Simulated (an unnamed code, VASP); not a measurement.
# One calculation of Sn, two programs

POSCAR

```
Sn
1.0
   -2.9439743667      2.9439743667      1.5938000000
    2.9439743667     -2.9439743667      1.5938000000
    2.8953136333      2.8953136333     -1.5938000000
Sn
2
Direct
    0.0000000000      0.0000000000      0.0000000000
    0.7500000000      0.2500000000      0.5000000000
```

File INCAR.step1:

```
SYSTEM = Sn
PREC = Accurate ; ENCUT = 520
ISMEAR = -1 ; SIGMA = 0.1
LREAL = .FALSE. ; LASPH = .TRUE.
NELM = 100 ; NBANDS = 21
GGA = PE ; ALGO = Normal
EDIFF = 1E-4 ; LWAVE = .TRUE.
LCHARG = .FALSE.
```

File INCAR.step2:

```
SYSTEM = Sn
PREC = Accurate ; ENCUT = 520
EDIFF = 1E-6 ; ISMEAR = -1
SIGMA = 0.1 ; LREAL = .FALSE.
LASPH = .TRUE. ; NELM = 100
ALGO = Normal ; ISIF = 2
LWAVE = .FALSE. ; LCHARG = .FALSE.
METAGGA = R2SCAN ; LMIXTAU = .TRUE.
NBANDS = 21 ; ISTART = 1
```

File KPOINTS:

```
regular mesh
0
G
  12 12 12
  0 0 0
```

Input for the unnamed code:

```yaml
crystal:
  lattice:
    - [-2.9439743666666667, 2.9439743666666667, 1.5938]
    - [2.9439743666666667, -2.9439743666666667, 1.5938]
    - [2.895313633333333, 2.895313633333333, -1.5938]
  atoms:
    - { symbol: Sn, position: [0.0, 0.0, 0.0] }
    - { symbol: Sn, position: [0.75, 0.25, 0.5] }
basis:
  ecutwfc: 530.0
kpoints:
  mp_grid:
    grid: [12, 12, 12]
hamiltonian:
  xc: r2scan
scf:
  occupations:
    method: fermi_dirac
output:
  stress: true
```

Alike in both runs: task single point; functional r2SCAN; k mesh 12 × 12 × 12; no spin polarisation.

```csv
,VASP,unnamed code
version,VASP 6.6.1,unnamed code
potentials or method,"VASP PAW PBE potentials, release 64 (Sn_d), cutoff 520 eV","plane waves, PAW"
occupations,"fermi-dirac, width 0.1 eV",fermi-dirac
valence electrons in the cell,28,28
```

```tsv
	VASP	unnamed code	unnamed code less VASP
pressure (GPa)	0.9	0.9	+0.02
traceless stress, the component that is largest in VASP (GPa)	0.53	0.54	+0.001
```

VASP's potentials were made for PBE, not for r2SCAN.
